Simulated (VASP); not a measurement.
**MoS2: single point with r2SCAN**

System: MoS2, a sheet with vacuum.

```xyz
3
Lattice="3.1700 0.0000 0.0000 -1.5850 2.7453 0.0000 0.0000 0.0000 17.1200" Properties=species:S:1:pos:R:3 pbc="T T T"
S     1.5850    0.9151    7.0000
S     1.5850    0.9151   10.1200
Mo    0.0000    1.8302    8.5600
```

```yaml
Program: VASP 6.6.1
Task: single point
Functional: r2SCAN
Potentials_or_basis: VASP PAW PBE potentials, release 64 (S, Mo_sv)
Cutoff: 440 eV
k_mesh: 12 × 12 × 1
Occupations: gaussian, width 0.03 eV
Spin: no spin polarisation
```

* Largest force: 0.059 eV/Å
* Band gap on the k mesh: 1.82 eV (least direct gap 1.83 eV)

Forces in eV/Å, atoms in the order of the input:
```
S    0.000  0.000  0.059
S    0.000  0.000 -0.059
Mo   0.000  0.000  0.000
```

Levels at points of the mesh, in eV from the valence-band top:
| k point | band 10 | band 11 | band 12 | band 13 | band 14 | band 15 | band 16 | band 17 |
| --- | --- | --- | --- | --- | --- | --- | --- | --- |
| (0.00, 0.00, 0.00) | -1.91 | -1.60 | -1.60 | 0.00 | 2.98 | 2.98 | 3.22 | 3.22 |
| (0.50, 0.00, 0.00) | -3.35 | -2.03 | -1.06 | -0.65 | 2.44 | 2.96 | 4.23 | 4.60 |

It took 2.8 min on 1 thread of Intel Xeon 8481C (shared host), peak memory 0.29 GiB.

Caveat: the PAW data sets were made with another functional, which shifts forces and pressure a little.
